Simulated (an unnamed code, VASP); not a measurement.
**Two plane-wave programs on GaN**

```
CELL_PARAMETERS angstrom
-2.24894 -2.24894 0.00000
2.24894 -2.24894 0.00000
0.00000 0.00000 10.99575
ATOMIC_POSITIONS crystal
Ga 0.50000 0.50000 0.15340
Ga 0.00000 0.00000 0.35792
Ga 0.50000 0.50000 0.56245
Ga 0.00000 0.00000 0.76698
N 0.50000 0.00000 0.25566
N 0.00000 0.50000 0.46019
N 0.50000 0.00000 0.66472
N 0.00000 0.50000 0.05113
```

Alike in both runs: task single point; functional r2SCAN; k mesh 8 × 8 × 3; occupations gaussian, width 0.05 eV; no spin polarisation.

|  | VASP | unnamed code |
| --- | --- | --- |
| version | VASP 6.6.1 | unnamed code |
| potentials or method | VASP PAW PBE potentials, release 64 (Ga_d, N), cutoff 520 eV | scalar-relativistic, plane waves, PAW |
| valence electrons in the cell | 72 | 72 |

The unnamed code gave:

```
gap on the k mesh at the Fermi level (eV)                     : none
pressure (GPa)                                                : -2.1
traceless stress, the component that is largest in VASP (GPa) : -2.25
rms of the force components (eV/Å)                            : 0.582
```

What did VASP give for the same quantities?

gap on the k mesh at the Fermi level (eV): none; pressure (GPa): -1.3; traceless stress, the component that is largest in VASP (GPa): -2.19; rms of the force components (eV/Å): 0.586.

VASP's potentials were made for PBE, not for r2SCAN. Atom by atom the forces differ by 0.026 eV/Å (rms over components). A gap of «none» marks a metal or a gap that the smearing closes.

Run times:

- unnamed code: 52 s of wall time on 2 threads of an Intel Xeon at 2.5 GHz (Skylake/Cascade Lake), started by `dft run input.yaml --threads 2 --pin off --max-ram 5120MiB --backend cpu --events-out ev --progress --plain --runs-dir out`.

Each run was timed once on a host shared with other jobs, which can slow it. A run may also have computed things that aren't shown. The unnamed code was a development build.
